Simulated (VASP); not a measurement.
# Si2Mo (P6_222) in VASP: single point with r2SCAN

Aim: the single point of Si2Mo with r2SCAN.

Program: VASP 6.6.1. These are calculated values, not measurements. Logs are shortened: lines on timing, memory, paths and dates and some standing lists are left out, and cuts for length are marked.

## 1. The cell of the first run

It takes space group P6_222 (No. 180, hexagonal). Conventional cell: a = 4.584 Å, b = 4.584 Å, c = 6.577 Å, α = 90.00°, β = 90.00°, γ = 120.00°. Within 3.4 Å of Si (site symmetry 2) lie 9 Si at 2.55 to 3.20 Å and 5 Mo at 2.57 to 2.67 Å. Within 3.4 Å of Mo (site symmetry 222) lie 10 Si at 2.57 to 2.67 Å and 4 Mo at 3.17 Å.

## 2. Single point, r2SCAN

Contents of POSCAR:

```
Si2Mo
1.0
    4.5839769338      0.0000000000      0.0000000000
   -2.2919884669      3.9698404750      0.0000000000
    0.0000000000      0.0000000000      6.5768413688
Si Mo
6 3
Direct
    0.1638603719      0.8361396281      0.8333333333
    0.3277207439      0.1638603719      0.1666666667
    0.8361396281      0.6722792561      0.5000000000
    0.8361396281      0.1638603719      0.8333333333
    0.6722792561      0.8361396281      0.1666666667
    0.1638603719      0.3277207439      0.5000000000
    0.5000000000      0.0000000000      0.5000000000
    0.0000000000      0.5000000000      0.1666666667
    0.5000000000      0.5000000000      0.8333333333
```

Contents of INCAR.step1:

```
PREC = Accurate
ENCUT = 520
ISMEAR = 0
SIGMA = 0.01
LREAL = False
LASPH = True
NELM = 60
NBANDS = 43
GGA = PE
ALGO = Normal
EDIFF = 1E-4
LWAVE = True
LCHARG = False
```

Contents of INCAR.step2:

```
PREC = Accurate
ENCUT = 520
EDIFF = 1E-7
ISMEAR = 0
SIGMA = 0.01
LREAL = False
LASPH = True
NELM = 60
ALGO = Normal
ISIF = 2
LWAVE = False
LCHARG = False
METAGGA = R2SCAN
LMIXTAU = True
NBANDS = 43
ISTART = 1
```

Contents of KPOINTS:

```
Automatic mesh
0
Gamma
  12 12 6
```

Potentials or basis: VASP PAW PBE potentials, release 64 (Si, Mo_sv).

The run is started by

```sh
cat potpaw_PBE.64/Si/POTCAR potpaw_PBE.64/Mo_sv/POTCAR > POTCAR
cp INCAR.step1 INCAR
mpirun -np 1 vasp_std > vasp.out
cp INCAR.step2 INCAR
mpirun -np 1 vasp_std > vasp.out
```

OUTCAR:

```text
PREC = Accurate
   ENCUT = 520
   EDIFF = 1E-7
   ISMEAR = 0
   LREAL = False
   LASPH = True
   NELM = 60
   ISIF = 2
   METAGGA = R2SCAN
   ISTART = 1

 ion  position               nearest neighbor table
   1  0.164  0.836  0.833-   3 2.55   2 2.55   7 2.57   8 2.57   4 2.60   9 2.64   9 2.64   9 2.67
                             4 2.67   4 2.67   6 3.14   5 3.14
   2  0.328  0.164  0.167-   6 2.55   1 2.55   7 2.57   9 2.57   5 2.60   8 2.64   8 2.64   8 2.67
                             5 2.67   5 2.67   3 3.14   4 3.14
   3  0.836  0.672  0.500-   1 2.55   5 2.55   8 2.57   9 2.57   6 2.60   7 2.64   7 2.64   7 2.67
                             6 2.67   6 2.67   4 3.14   2 3.14
   4  0.836  0.164  0.833-   6 2.55   5 2.55   7 2.57   8 2.57   1 2.60   9 2.64   9 2.64   9 2.67
                             1 2.67   1 2.67   3 3.14   2 3.14
   5  0.672  0.836  0.167-   3 2.55   4 2.55   7 2.57   9 2.57   2 2.60   8 2.64   8 2.64   8 2.67
                             2 2.67   2 2.67   6 3.14   1 3.14
   6  0.164  0.328  0.500-   4 2.55   2 2.55   8 2.57   9 2.57   3 2.60   7 2.64   7 2.64   7 2.67
                             3 2.67   3 2.67   5 3.14   1 3.14
   7  0.500  0.000  0.500-   2 2.57   5 2.57   4 2.57   1 2.57   6 2.64   3 2.64   6 2.64   3 2.64
                             6 2.67   3 2.67   8 3.17   9 3.17   9 3.17   8 3.17
   8  0.000  0.500  0.167-   3 2.57   6 2.57   4 2.57   1 2.57   2 2.64   5 2.64   2 2.64   5 2.64
                             5 2.67   2 2.67   7 3.17   7 3.17   9 3.17   9 3.17
   9  0.500  0.500  0.833-   3 2.57   6 2.57   5 2.57   2 2.57   4 2.64   1 2.64   1 2.64   4 2.64
                             1 2.67   4 2.67   7 3.17   7 3.17   8 3.17   8 3.17

  LATTYP: Found a hexagonal cell.
 ALAT       =     4.5839769338
 C/A-ratio  =     1.4347457380

  Lattice vectors:

 A1 = (   4.5839769338,   0.0000000000,   0.0000000000)
 A2 = (  -2.2919884669,   3.9698404750,   0.0000000000)
 A3 = (   0.0000000000,   0.0000000000,   6.5768413688)

Analysis of symmetry for initial positions (statically):
=====================================================================
 Subroutine PRICEL returns:
 Original cell was already a primitive cell.

 Routine SETGRP: Setting up the symmetry group for a
 hexagonal supercell.

 Subroutine GETGRP returns: Found 12 space group operations
 (whereof  4 operations were pure point group operations)
 out of a pool of 24 trial point group operations.

The static configuration has the point symmetry D_2 .
 The point group associated with its full space group is D_6 .

Analysis of symmetry for dynamics (positions and initial velocities):
=====================================================================
 Subroutine PRICEL returns:
 Original cell was already a primitive cell.

 Routine SETGRP: Setting up the symmetry group for a
 hexagonal supercell.

 Subroutine GETGRP returns: Found 12 space group operations
 (whereof  4 operations were pure point group operations)
 out of a pool of 24 trial point group operations.

The dynamic configuration has the point symmetry D_2 .
 The point group associated with its full space group is D_6 .

 Subroutine INISYM returns: Found 12 space group operations
 (whereof  4 operations are pure point group operations),
 and found     1 'primitive' translations

----------------------------------------------------------------------------------------

                                     Primitive cell

  volume of cell :     119.6831

  direct lattice vectors                    reciprocal lattice vectors
     4.583976934  0.000000000  0.000000000     0.218151185  0.125949645  0.000000000
    -2.291988467  3.969840475  0.000000000     0.000000000  0.251899291  0.000000000
     0.000000000  0.000000000  6.576841369     0.000000000  0.000000000  0.152048673

  length of vectors
     4.583976934  4.583976934  6.576841369     0.251899291  0.251899291  0.152048673

  position of ions in fractional coordinates (direct lattice)
     0.163860372  0.836139628  0.833333333
     0.327720744  0.163860372  0.166666667
     0.836139628  0.672279256  0.500000000
     0.836139628  0.163860372  0.833333333
     0.672279256  0.836139628  0.166666667
     0.163860372  0.327720744  0.500000000
     0.500000000  0.000000000  0.500000000
     1.000000000  0.500000000  0.166666667
     0.500000000  0.500000000  0.833333333

  ion indices of the primitive-cell ions
   primitive index   ion index
                 1           1
                 2           2
                 3           3
                 4           4
                 5           5
                 6           6
                 7           7
                 8           8
                 9           9

----------------------------------------------------------------------------------------

 KPOINTS: Automatic mesh

Automatic generation of k-mesh.
 Grid dimensions read from file:
 generate k-points for:   12   12    6

 Generating k-lattice:

  Cartesian coordinates                     Fractional coordinates (reciprocal lattice)
     0.018179265  0.010495804  0.000000000     0.083333333  0.000000000  0.000000000
     0.000000000  0.020991608  0.000000000     0.000000000  0.083333333  0.000000000
     0.000000000  0.000000000  0.025341445     0.000000000  0.000000000  0.166666667

  Length of vectors
     0.020991608  0.020991608  0.025341445

  Shift w.r.t. Gamma in fractional coordinates (k-lattice)
     0.000000000  0.000000000  0.000000000

 Subroutine IBZKPT returns following result:
 ===========================================

 Found     76 irreducible k-points:

 Following reciprocal coordinates:
            Coordinates               Weight
  0.000000  0.000000  0.000000      1.000000
  0.083333 -0.000000  0.000000      6.000000
  0.166667 -0.000000  0.000000      6.000000
  0.250000  0.000000  0.000000      6.000000
  0.333333 -0.000000  0.000000      6.000000
  0.416667 -0.000000  0.000000      6.000000
[... 16 lines left out ...]
  0.250000  0.000000  0.166667     12.000000
  0.333333 -0.000000  0.166667     12.000000
 [... further k-points ...]
   k-points           NKPTS =     76   k-points in BZ     NKDIM =     76   number of bands    NBANDS=     43
   number of dos      NEDOS =    301   number of ions     NIONS =      9
   total plane-waves  NPLWV =  64800
   dimension x,y,z NGX =    36 NGY =   36 NGZ =   50
   dimension x,y,z NGXF=    72 NGYF=   72 NGZF=  100
   ions per type =               6   3
   NGX,Y,Z   is equivalent  to a cutoff of  13.06, 13.06, 12.64 a.u.
   NGXF,Y,Z  is equivalent  to a cutoff of  26.11, 26.11, 25.28 a.u.
 SYSTEM =  unknown system
   PREC   = accura    normal or accurate (medium, high low for compatibility)
   ISTART =      1    job   : 0-new  1-cont  2-samecut
   ICHARG =      0    charge: 1-file 2-atom 10-const
   ISPIN  =      1    spin polarized calculation?
   LNONCOLLINEAR =      F non collinear calculations
   LSORBIT =      F    spin-orbit coupling
   LASPH  =      T    aspherical Exc in radial PAW
   ENCUT  =  520.0 eV  38.22 Ry    6.18 a.u.   8.52  8.52 12.23*2*pi/ulx,y,z
   NELM   =     60;   NELMIN=  2; NELMDL=  0     # of ELM steps
   EDIFF  = 0.1E-06   stopping-criterion for ELM
   LREAL  =      F    real-space projection
   EDIFFG = 0.1E-05   stopping-criterion for IOM
   NSW    =      0    number of steps for IOM
   IBRION =     -1    ionic relax: 0-MD 1-quasi-New 2-CG
   NFREE  =      0    steps in history (QN), initial steepest desc. (CG)
   ISIF   =      2    stress and relaxation
   ISYM   =      2    0-nonsym 1-usesym 2-fastsym
   POTIM  = 0.5000    time-step for ionic-motion
   TEBEG  =    0.0;   TEEND  =   0.0 temperature during run
   PSTRESS=    0.0 pullay stress
   NELECT =      66.0000    total number of electrons
   NUPDOWN=      -1.0000    fix difference up-down
   EMIN   =  10.00;   EMAX   =-10.00  energy-range for DOS
   EFERMI =   0.00;   METHOD = LEGACY
   ISMEAR =     0;   SIGMA  =   0.01  broadening in eV -4-tet -1-fermi 0-gaus
   EFERMI_NEDOS =   21; number of points for ismear=-14 and -15
   IALGO  =     38    algorithm
   IMIX   =      4    mixing-type and parameters
     AMIX     =   0.40;   BMIX     =  1.00
     AMIX_MAG =   1.60;   BMIX_MAG =  1.00
  volume/ion in A,a.u.               =      13.30        89.74
  Fermi-wavevector in a.u.,A,eV,Ry     =   1.342492  2.536943 24.521590  1.802286
  Thomas-Fermi vector in A             =   2.470642
   LORBIT       =      0    0 simple, 1 ext, 2 COOP (PROOUT), +10 PAW based schemes
   METAGGA = R2SCAN    functional components
   LHFCALC =     F    Hartree Fock is set to
   AEXX    =    0.0000 exact exchange contribution
   IVDW    =     0    specifies the selected vdW correction
   LEPSILON=     F    determine dielectric tensor
   LRPA    =     F    only Hartree local field effects (RPA)
 non-spin polarized calculation
 Gauss-broadening in eV      SIGMA  =   0.01
  energy-cutoff  :      520.00
  volume of cell :      119.68
 maximum number of plane-waves:      3300
 NGX is ok and might be reduce to    36

 number of electron      65.9999996 magnetization

 Free energy of the ion-electron system (eV)
  ---------------------------------------------------
  ext. energy  EPLUGINS =         0.00000000
  ---------------------------------------------------
  free energy    TOTEN  =      -134.77335721 eV

  energy without entropy =     -134.77335721  energy(sigma->0) =     -134.77335721

 E-fermi :  12.9931     XC(G=0): -13.4280

 val. band max:       12.9222089365   @ k =   0.5000   0.0000   0.5000
 cond. band min:      13.0735713462   @ k =   0.5000   0.0000   0.0000
 fundamental gap:      0.1513624098
 Fermi energy:        12.9931397675

 k-point     1 :       0.0000    0.0000    0.0000
  band No.  band energies     occupation
      1     -50.1251      2.00000
      2     -50.0906      2.00000
      3     -50.0906      2.00000
      4     -23.6628      2.00000
      5     -23.6606      2.00000
      6     -23.6606      2.00000
[... 35 lines left out ...]
     42      16.1567      0.00000
     43      16.6213      0.00000

 k-point     2 :       0.0833   -0.0000    0.0000
  band No.  band energies     occupation
      1     -50.1245      2.00000
      2     -50.0911      2.00000
      3     -50.0906      2.00000
      4     -23.6783      2.00000
      5     -23.6649      2.00000
      6     -23.6510      2.00000
[... 35 lines left out ...]
     42      16.1896      0.00000
     43      16.4743      0.00000

 k-point     3 :       0.1667   -0.0000    0.0000
  band No.  band energies     occupation
      1     -50.1229      2.00000
      2     -50.0925      2.00000
      3     -50.0905      2.00000
      4     -23.6940      2.00000
      5     -23.6736      2.00000
      6     -23.6511      2.00000
[... 35 lines left out ...]
     42      16.2592      0.00000
     43      16.9059      0.00000

 k-point     4 :       0.2500    0.0000    0.0000
  band No.  band energies     occupation
      1     -50.1205      2.00000
      2     -50.0948      2.00000
      3     -50.0905      2.00000
      4     -23.7071      2.00000
      5     -23.6827      2.00000
      6     -23.6530      2.00000
[... 863 lines left out ...]
     42      16.5176      0.00000
     43      16.6801      0.00000

 k-point    23 :       0.2500    0.0000    0.1667
  band No.  band energies     occupation
      1     -50.1194      2.00000
      2     -50.0989      2.00000
      3     -50.0875      2.00000
      4     -23.7065      2.00000
      5     -23.6877      2.00000
      6     -23.6555      2.00000
[... 35 lines left out ...]
     42      16.6822      0.00000
     43      16.7792      0.00000

 k-point    24 :       0.3333   -0.0000    0.1667
  band No.  band energies     occupation
      1     -50.1167      2.00000
      2     -50.0999      2.00000
      3     -50.0890      2.00000
      4     -23.7130      2.00000
      5     -23.6975      2.00000
      6     -23.6559      2.00000
[... 35 lines left out ...]
     42      16.4931      0.00000
     43      17.0259      0.00000

 [... further k-points ...]

------------------------ aborting loop because EDIFF is reached ----------------------------------------

  FORCE on cell =-STRESS in cart. coord.  units (eV):
  Direction    XX          YY          ZZ          XY          YZ          ZX
  --------------------------------------------------------------------------------------
  -------------------------------------------------------------------------------------
  Total        0.3071817      0.3071817      0.2803620      0.0000000      0.0000000      0.0000000
  in kB        4.1121886      4.1121886      3.7531588      0.0000000      0.0000000      0.0000000
  external PRESSURE =       3.9925120 kB  Pullay stress =       0.0000000 kB

 VOLUME and BASIS-vectors are now :
 -----------------------------------------------------------------------------
  energy-cutoff  :      520.00
  volume of cell :      119.68
      direct lattice vectors                 reciprocal lattice vectors
     4.583976934  0.000000000  0.000000000     0.218151185  0.125949645  0.000000000
    -2.291988467  3.969840475  0.000000000     0.000000000  0.251899291  0.000000000
     0.000000000  0.000000000  6.576841369     0.000000000  0.000000000  0.152048673

 POSITION                                       TOTAL-FORCE (eV/Angst)
 -----------------------------------------------------------------------------------
     -1.16529      3.31934      5.48070        -0.006732      0.003887      0.000000
      1.12670      0.65050      1.09614        -0.006732     -0.003887      0.000000
      2.29199      2.66884      3.28842         0.000000      0.007774     -0.000000
      3.45728      0.65050      5.48070         0.006732     -0.003887     -0.000000
      1.16529      3.31934      1.09614         0.006732      0.003887     -0.000000
     -0.00000      1.30100      3.28842        -0.000000     -0.007774     -0.000000
      2.29199      0.00000      3.28842         0.000000      0.000000     -0.000000
     -1.14599      1.98492      1.09614         0.000000     -0.000000      0.000000
      1.14599      1.98492      5.48070         0.000000      0.000000     -0.000000
 -----------------------------------------------------------------------------------
    total drift:                               -0.000000     -0.000000      0.000000

  FREE ENERGIE OF THE ION-ELECTRON SYSTEM (eV)
  ---------------------------------------------------
  free  energy   TOTEN  =      -134.7733572098 eV

  energy  without entropy=     -134.7733572098  energy(sigma->0) =     -134.77335721
```

It took 34 min on 1 thread of Intel Xeon 8259CL, shared host; peak memory 0.47 GiB.

Results:

```
Free energy            : -134.7734 eV
Pressure               : 0.4 GPa
Largest force          : 0.008 eV/Å
Band gap on the k mesh : 0.15 eV (least direct gap 0.69 eV)
```

Forces in eV/Å, atoms in the order of the input:
```
Si  -0.007  0.004  0.000
Si  -0.007 -0.004  0.000
Si   0.000  0.008  0.000
Si   0.007 -0.004  0.000
Si   0.007  0.004  0.000
Si   0.000 -0.008  0.000
Mo   0.000  0.000  0.000
Mo   0.000  0.000  0.000
Mo   0.000  0.000  0.000
```

Caveat: the PAW data sets were made with another functional, which shifts forces and pressure a little. A k mesh can miss the band edges.
